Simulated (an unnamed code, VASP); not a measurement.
**TiO2: VASP beside the unnamed code**

```
Ti O
1.0
    -1.89210    1.89210    4.75730
     1.89210   -1.89210    4.75730
     1.89210    1.89210   -4.75730
Ti O
2 4
Direct
  0.00000 0.00000 0.00000
  0.75000 0.25000 0.50000
  0.20879 0.20879 0.00000
  0.95879 0.45879 0.50000
  0.54121 0.04121 0.50000
  0.79121 0.79121 0.00000
```

Alike in both runs: task single point; functional PBE; k mesh 10 × 10 × 10; occupations gaussian, width 0.02 eV; no spin polarisation.

|  | VASP | unnamed code |
| --- | --- | --- |
| version | VASP 6.6.1 | unnamed code |
| potentials or method | VASP PAW PBE potentials, release 64 (Ti_sv, O) | scalar-relativistic, plane waves, PAW |
| plane-wave cutoff (eV) | 600 | 420 |
| valence electrons in the cell | 48 | 48 |

|  | VASP | unnamed code | unnamed code less VASP |
| --- | --- | --- | --- |
| gap on the k mesh at the Fermi level (eV) | 2.09 | 2.11 | +0.023 |
| least direct gap on the mesh (eV) | 2.44 | 2.46 | +0.021 |
| pressure (GPa) | 5.3 | 4.8 | -0.49 |
| traceless stress, the component that is largest in VASP (GPa) | 0.12 | 0.07 | -0.043 |
| rms of the force components (eV/Å) | 0.010 | 0.001 | -0.0095 |

Atom by atom the forces differ by 0.010 eV/Å (rms over components). With one functional, cell and mesh, what is left measures potentials, basis and numerics.

Cost of the runs:

|  | VASP | unnamed code |
| --- | --- | --- |
| wall time | not given | 18 s |
| run on | 1 core | 1 thread |
| processor | virtual AMD Turin | Arm Neoverse V1 |
| launch command | `mpirun -np 1 vasp_std > vasp.out` | `dft run input.yaml --threads 1 --pin off --max-ram 3072MiB --backend cpu --events-out ev --progress --plain --runs-dir out` |

Each run was timed once on a shared host, so it is rough. A run may also have computed things that aren't shown. The unnamed code was a development build. These times show the scale of the cost.
